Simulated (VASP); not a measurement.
# TeRh in VASP: notebook

The runs below take TeRh through single point, with LDA.

Program: VASP 6.6.1. These are calculated values, not measurements. Logs are shortened: lines on timing, memory, paths and dates and some standing lists are left out, and cuts for length are marked.

**1. The cell of the first run**

Symmetry: P6_3/mmc, No. 194, hexagonal system. Conventional cell: a = 3.990 Å, b = 3.990 Å, c = 5.660 Å, α = 90.00°, β = 90.00°, γ = 120.00°. Within 3.7 Å of Te (site symmetry -6m2) lie 6 Rh at 2.70 Å and 6 Te at 3.65 Å. Rh (site symmetry -3m) has 6 Te at 2.70 Å and 2 Rh at 2.83 Å within 3.6 Å.

**2. Single point, LDA**

Contents of INCAR:

```
PREC = Accurate
ENCUT = 500
EDIFF = 1E-6
ISMEAR = 1
SIGMA = 0.05
LREAL = F
LASPH = T
NELM = 120
ALGO = Normal
ISIF = 2
LWAVE = F
LCHARG = T
LELF = T
LVHAR = T
NBANDS = 29
GGA_COMPAT = F
```

Contents of KPOINTS:

```
Automatic mesh
0
Gamma
  7 7 4
```

Contents of POSCAR:

```
TeRh
1.0
    3.9900000000      0.0000000000      0.0000000000
   -1.9950000000      3.4554400000      0.0000000000
    0.0000000000      0.0000000000      5.6600000000
Te Rh
2 2
Direct
    0.3333333333      0.6666666667      0.2500000000
    0.6666666667      0.3333333333      0.7500000000
    0.0000000000      0.0000000000      0.0000000000
    0.0000000000      0.0000000000      0.5000000000
```

Potentials or basis: VASP PAW LDA potentials, release 64 (Te, Rh_pv).

On the command line:

```console
cat potpaw_LDA.64/Te/POTCAR potpaw_LDA.64/Rh_pv/POTCAR > POTCAR
mpirun -np 1 vasp_std > vasp.out
```

OUTCAR:

```text
PREC = Accurate
   ENCUT = 500
   EDIFF = 1E-6
   ISMEAR = 1
   LREAL = F
   LASPH = T
   NELM = 120
   ISIF = 2

 ion  position               nearest neighbor table
   1  0.333  0.667  0.250-   3 2.70   4 2.70   3 2.70   4 2.70   3 2.70   4 2.70   2 3.65   2 3.65
                             2 3.65   2 3.65   2 3.65   2 3.65
   2  0.667  0.333  0.750-   3 2.70   4 2.70   3 2.70   4 2.70   3 2.70   4 2.70   1 3.65   1 3.65
                             1 3.65   1 3.65   1 3.65   1 3.65
   3  0.000  0.000  0.000-   1 2.70   2 2.70   2 2.70   1 2.70   2 2.70   1 2.70   4 2.83   4 2.83

   4  0.000  0.000  0.500-   1 2.70   2 2.70   2 2.70   1 2.70   2 2.70   1 2.70   3 2.83   3 2.83

  LATTYP: Found a hexagonal cell.
 ALAT       =     3.9900000000
 C/A-ratio  =     1.4185463659

  Lattice vectors:

 A1 = (   3.9900000000,   0.0000000000,   0.0000000000)
 A2 = (  -1.9950000000,   3.4554400000,   0.0000000000)
 A3 = (   0.0000000000,   0.0000000000,   5.6600000000)

Analysis of symmetry for initial positions (statically):
=====================================================================
 Subroutine PRICEL returns:
 Original cell was already a primitive cell.

 Routine SETGRP: Setting up the symmetry group for a
 hexagonal supercell.

 Subroutine GETGRP returns: Found 24 space group operations
 (whereof 12 operations were pure point group operations)
 out of a pool of 24 trial point group operations.

The static configuration has the point symmetry D_3d.
 The point group associated with its full space group is D_6h.

Analysis of symmetry for dynamics (positions and initial velocities):
=====================================================================
 Subroutine PRICEL returns:
 Original cell was already a primitive cell.

 Routine SETGRP: Setting up the symmetry group for a
 hexagonal supercell.

 Subroutine GETGRP returns: Found 24 space group operations
 (whereof 12 operations were pure point group operations)
 out of a pool of 24 trial point group operations.

The dynamic configuration has the point symmetry D_3d.
 The point group associated with its full space group is D_6h.

 Subroutine INISYM returns: Found 24 space group operations
 (whereof 12 operations are pure point group operations),
 and found     1 'primitive' translations

----------------------------------------------------------------------------------------

                                     Primitive cell

  volume of cell :      78.0356

  direct lattice vectors                    reciprocal lattice vectors
     3.990000000  0.000000000  0.000000000     0.250626566  0.144699373  0.000000000
    -1.995000000  3.455440000  0.000000000     0.000000000  0.289398745  0.000000000
     0.000000000  0.000000000  5.660000000     0.000000000  0.000000000  0.176678445

  length of vectors
     3.990000000  3.989998821  5.660000000     0.289398660  0.289398745  0.176678445

  position of ions in fractional coordinates (direct lattice)
     0.333333333  0.666666667  0.250000000
     0.666666667  0.333333333  0.750000000
     0.000000000  0.000000000  0.000000000
     0.000000000  0.000000000  0.500000000

  ion indices of the primitive-cell ions
   primitive index   ion index
                 1           1
                 2           2
                 3           3
                 4           4

----------------------------------------------------------------------------------------

 KPOINTS: Automatic mesh

Automatic generation of k-mesh.
 Grid dimensions read from file:
 generate k-points for:    7    7    4

 Generating k-lattice:

  Cartesian coordinates                     Fractional coordinates (reciprocal lattice)
     0.035803795  0.020671339  0.000000000     0.142857143 -0.000000000  0.000000000
     0.000000000  0.041342678  0.000000000     0.000000000  0.142857143  0.000000000
     0.000000000  0.000000000  0.044169611     0.000000000  0.000000000  0.250000000

  Length of vectors
     0.041342666  0.041342678  0.044169611

  Shift w.r.t. Gamma in fractional coordinates (k-lattice)
     0.000000000  0.000000000  0.000000000

 Subroutine IBZKPT returns following result:
 ===========================================

 Found     24 irreducible k-points:

 Following reciprocal coordinates:
            Coordinates               Weight
  0.000000  0.000000  0.000000      1.000000
  0.142857  0.000000  0.000000      6.000000
  0.285714 -0.000000  0.000000      6.000000
  0.428571  0.000000  0.000000      6.000000
  0.142857  0.142857  0.000000      6.000000
  0.285714  0.142857  0.000000     12.000000
[... 16 lines left out ...]
  0.428571  0.142857  0.500000      6.000000
  0.285714  0.285714  0.500000      6.000000
   k-points           NKPTS =     24   k-points in BZ     NKDIM =     24   number of bands    NBANDS=     29
   number of dos      NEDOS =    301   number of ions     NIONS =      4
   total plane-waves  NPLWV =  37800
   dimension x,y,z NGX =    30 NGY =   30 NGZ =   42
   dimension x,y,z NGXF=    60 NGYF=   60 NGZF=   84
   ions per type =               2   2
   NGX,Y,Z   is equivalent  to a cutoff of  12.50, 12.50, 12.34 a.u.
   NGXF,Y,Z  is equivalent  to a cutoff of  25.00, 25.00, 24.67 a.u.
 SYSTEM =  unknown system
   PREC   = accura    normal or accurate (medium, high low for compatibility)
   ISTART =      0    job   : 0-new  1-cont  2-samecut
   ICHARG =      2    charge: 1-file 2-atom 10-const
   ISPIN  =      1    spin polarized calculation?
   LNONCOLLINEAR =      F non collinear calculations
   LSORBIT =      F    spin-orbit coupling
   LASPH  =      T    aspherical Exc in radial PAW
   ENCUT  =  500.0 eV  36.75 Ry    6.06 a.u.   7.27  7.27 10.32*2*pi/ulx,y,z
   NELM   =    120;   NELMIN=  2; NELMDL= -5     # of ELM steps
   EDIFF  = 0.1E-05   stopping-criterion for ELM
   LREAL  =      F    real-space projection
   EDIFFG = 0.1E-04   stopping-criterion for IOM
   NSW    =      0    number of steps for IOM
   IBRION =     -1    ionic relax: 0-MD 1-quasi-New 2-CG
   NFREE  =      0    steps in history (QN), initial steepest desc. (CG)
   ISIF   =      2    stress and relaxation
   ISYM   =      2    0-nonsym 1-usesym 2-fastsym
   POTIM  = 0.5000    time-step for ionic-motion
   TEBEG  =    0.0;   TEEND  =   0.0 temperature during run
   PSTRESS=    0.0 pullay stress
   NELECT =      42.0000    total number of electrons
   NUPDOWN=      -1.0000    fix difference up-down
   EMIN   =  10.00;   EMAX   =-10.00  energy-range for DOS
   EFERMI =   0.00;   METHOD = LEGACY
   ISMEAR =     1;   SIGMA  =   0.05  broadening in eV -4-tet -1-fermi 0-gaus
   EFERMI_NEDOS =   21; number of points for ismear=-14 and -15
   IALGO  =     38    algorithm
   IMIX   =      4    mixing-type and parameters
     AMIX     =   0.40;   BMIX     =  1.00
     AMIX_MAG =   1.60;   BMIX_MAG =  1.00
  volume/ion in A,a.u.               =      19.51       131.65
  Fermi-wavevector in a.u.,A,eV,Ry     =   1.331661  2.516475 24.127499  1.773321
  Thomas-Fermi vector in A             =   2.460655
   LORBIT       =      0    0 simple, 1 ext, 2 COOP (PROOUT), +10 PAW based schemes
   GGA     = CA    functional components
   LHFCALC =     F    Hartree Fock is set to
   AEXX    =    0.0000 exact exchange contribution
   IVDW    =     0    specifies the selected vdW correction
   LEPSILON=     F    determine dielectric tensor
   LRPA    =     F    only Hartree local field effects (RPA)
 non-spin polarized calculation
 Methfessel and Paxton  Order N= 1 SIGMA  =   0.05
  energy-cutoff  :      500.00
  volume of cell :       78.04
 maximum number of plane-waves:      2001
 NGX is ok and might be reduce to    30
   NGX = 15   NGY = 15   NGZ = 21

 number of electron      42.0000023 magnetization

 Free energy of the ion-electron system (eV)
  ---------------------------------------------------
  ext. energy  EPLUGINS =         0.00000000
  ---------------------------------------------------
  free energy    TOTEN  =       -26.30931309 eV

  energy without entropy =      -26.30931954  energy(sigma->0) =      -26.30931524

 E-fermi :  10.4419     XC(G=0): -11.9125

 val. band max:       10.4179617098   @ k =   0.1429   0.0000   0.2500
 cond. band min:      10.4795153740   @ k =   0.2857  -0.0000   0.0000
 fundamental gap:      0.0615536643
 Fermi energy:        10.4419393142

 k-point     1 :       0.0000    0.0000    0.0000
  band No.  band energies     occupation
      1     -35.8288      2.00000
      2     -35.6403      2.00000
      3     -35.6403      2.00000
      4     -35.6147      2.00000
      5     -35.6147      2.00000
      6     -35.5796      2.00000
[... 21 lines left out ...]
     28      15.8533      0.00000
     29      19.2649      0.00000

 k-point     2 :       0.1429    0.0000    0.0000
  band No.  band energies     occupation
      1     -35.8284      2.00000
      2     -35.6422      2.00000
      3     -35.6408      2.00000
      4     -35.6161      2.00000
      5     -35.6150      2.00000
      6     -35.5794      2.00000
[... 21 lines left out ...]
     28      16.9519      0.00000
     29      17.4359      0.00000

 k-point     3 :       0.2857   -0.0000    0.0000
  band No.  band energies     occupation
      1     -35.8273      2.00000
      2     -35.6463      2.00000
      3     -35.6419      2.00000
      4     -35.6191      2.00000
      5     -35.6155      2.00000
      6     -35.5789      2.00000
[... 21 lines left out ...]
     28      16.6316      0.00000
     29      17.6174      0.00000

 k-point     4 :       0.4286    0.0000    0.0000
  band No.  band energies     occupation
      1     -35.8265      2.00000
      2     -35.6495      2.00000
      3     -35.6428      2.00000
      4     -35.6215      2.00000
      5     -35.6159      2.00000
      6     -35.5785      2.00000
[... 21 lines left out ...]
     28      16.2030      0.00000
     29      19.4836      0.00000

 k-point     5 :       0.1429    0.1429    0.0000
  band No.  band energies     occupation
      1     -35.8276      2.00000
      2     -35.6449      2.00000
      3     -35.6419      2.00000
      4     -35.6181      2.00000
      5     -35.6155      2.00000
      6     -35.5790      2.00000
[... 21 lines left out ...]
     28      17.3227      0.00000
     29      17.4601      0.00000
[... 510 lines left out ...]
     28      16.7585      0.00000
     29      17.7569      0.00000

 k-point    22 :       0.2857    0.1429    0.5000
  band No.  band energies     occupation
      1     -35.7036      2.00000
      2     -35.7036      2.00000
      3     -35.6342      2.00000
      4     -35.6342      2.00000
      5     -35.6299      2.00000
      6     -35.6299      2.00000
[... 21 lines left out ...]
     28      17.3784      0.00000
     29      18.4339      0.00000

 k-point    23 :       0.4286    0.1429    0.5000
  band No.  band energies     occupation
      1     -35.7033      2.00000
      2     -35.7033      2.00000
      3     -35.6354      2.00000
      4     -35.6354      2.00000
      5     -35.6304      2.00000
      6     -35.6304      2.00000
[... 21 lines left out ...]
     28      17.4460      0.00000
     29      18.7324      0.00000

 k-point    24 :       0.2857    0.2857    0.5000
  band No.  band energies     occupation
      1     -35.7032      2.00000
      2     -35.7032      2.00000
      3     -35.6343      2.00000
      4     -35.6343      2.00000
      5     -35.6320      2.00000
      6     -35.6320      2.00000
[... 21 lines left out ...]
     28      16.7902      0.00000
     29      18.8102      0.00000

------------------------ aborting loop because EDIFF is reached ----------------------------------------

  FORCE on cell =-STRESS in cart. coord.  units (eV):
  Direction    XX          YY          ZZ          XY          YZ          ZX
  --------------------------------------------------------------------------------------
  -------------------------------------------------------------------------------------
  Total       -1.2110659     -1.2110650     -1.8537499      0.0000000      0.0000000      0.0000000
  in kB      -24.8648412    -24.8648216    -38.0600234      0.0000000      0.0000000      0.0000000
  external PRESSURE =     -29.2632287 kB  Pullay stress =       0.0000000 kB

 VOLUME and BASIS-vectors are now :
 -----------------------------------------------------------------------------
  energy-cutoff  :      500.00
  volume of cell :       78.04
      direct lattice vectors                 reciprocal lattice vectors
     3.990000000  0.000000000  0.000000000     0.250626566  0.144699373  0.000000000
    -1.995000000  3.455440000  0.000000000     0.000000000  0.289398745  0.000000000
     0.000000000  0.000000000  5.660000000     0.000000000  0.000000000  0.176678445

 POSITION                                       TOTAL-FORCE (eV/Angst)
 -----------------------------------------------------------------------------------
     -0.00000      2.30363      1.41500        -0.000000     -0.000000      0.000000
      1.99500      1.15181      4.24500         0.000000      0.000000      0.000000
      0.00000      0.00000      0.00000         0.000000     -0.000000      0.000000
      0.00000      0.00000      2.83000         0.000000     -0.000000      0.000000
 -----------------------------------------------------------------------------------
    total drift:                               -0.000000      0.000000      0.000000

  FREE ENERGIE OF THE ION-ELECTRON SYSTEM (eV)
  ---------------------------------------------------
  free  energy   TOTEN  =       -26.3093130858 eV

  energy  without entropy=      -26.3093195415  energy(sigma->0) =      -26.30931524
```

It took 85 s on 1 thread of Intel Xeon 8481C, shared host; peak memory 0.18 GiB.

Results:

| Item | Value |
| --- | --- |
| Free energy | -26.3093 eV |
| Pressure | -2.9 GPa |
| Band gap on the k mesh | zero (bands 21 and 22 overlap by 2.56 eV) |

Levels at points of the mesh, in eV from the Fermi level:
| k point | band 18 | band 19 | band 20 | band 21 | band 22 | band 23 | band 24 | band 25 |
| --- | --- | --- | --- | --- | --- | --- | --- | --- |
| (0.00, 0.00, 0.00) | -1.35 | -1.02 | -1.02 | 0.38 | 0.90 | 2.48 | 3.05 | 3.05 |
| (0.00, 0.00, 0.50) | -2.52 | -1.40 | -1.40 | 1.67 | 1.67 | 1.67 | 1.67 | 4.93 |

Caveat: spin-orbit coupling is left out, which moves the levels of the heavy elements.

**3. Single point, LDA**

This run uses another cell than the first one, of 19.10 Å³/atom.

Contents of INCAR:

```
SYSTEM = TeRh
  PREC = Accurate
  ENCUT = 500
  EDIFF = 1E-6
  ISMEAR = 1
  SIGMA = 0.05
  LREAL = .False.
  LASPH = .True.
  NELM = 120
  ALGO = Normal
  ISIF = 2
  LWAVE = .False.
  LCHARG = .False.
  NBANDS = 29
  GGA_COMPAT = .False.
```

Contents of KPOINTS:

```
regular mesh
0
Gamma
  7 7 4
  0 0 0
```

Contents of POSCAR:

```
TeRh
1.0
    3.9527234004     -0.0079074153      0.0000000000
   -1.9832097227      3.4509448092      0.0000000000
    0.0000000000      0.0000000000      5.6071337393
Te Rh
2 2
Direct
    0.3319336085      0.6652599263      0.2500000000
    0.6680663915      0.3347400737      0.7500000000
    0.0000000000      0.0000000000      0.0000000000
    0.0000000000      0.0000000000      0.5000000000
```

Potentials or basis: VASP PAW LDA potentials, release 64 (Te, Rh_pv).

On the command line:

```console
cat potpaw_LDA.64/Te/POTCAR potpaw_LDA.64/Rh_pv/POTCAR > POTCAR
mpirun -np 1 vasp_std > vasp.out
```

Run time: 5.3 min. Hardware: 1 thread of Intel Xeon 8481C, shared host; peak memory 0.25 GiB.

Results (log left out):

```yaml
Free_energy: -26.3239 eV
Pressure: 0.2 GPa
Band_gap_on_the_k_mesh: zero (bands 21 and 22 overlap by 2.64 eV)
```

Stress tensor (GPa, compression positive):
```
 0.66  0.12  0.00
 0.12  0.27  0.00
 0.00  0.00 -0.28
```

Levels at points of the mesh, in eV from the Fermi level:
| k point | band 17 | band 18 | band 19 | band 20 | band 21 | band 22 | band 23 | band 24 | band 25 | band 26 |
| --- | --- | --- | --- | --- | --- | --- | --- | --- | --- | --- |
| (0.00, 0.00, 0.00) | -1.41 | -1.40 | -1.10 | -1.03 | 0.39 | 0.94 | 2.40 | 3.10 | 3.12 | 4.71 |
| (0.00, 0.00, 0.50) | -2.63 | -2.63 | -1.44 | -1.44 | 1.69 | 1.69 | 1.71 | 1.71 | 4.91 | 4.91 |

Caveat: spin-orbit coupling is left out, which moves the levels of the heavy elements.

The gap in the log of VASP goes by the Fermi energy; the results here count the filled bands.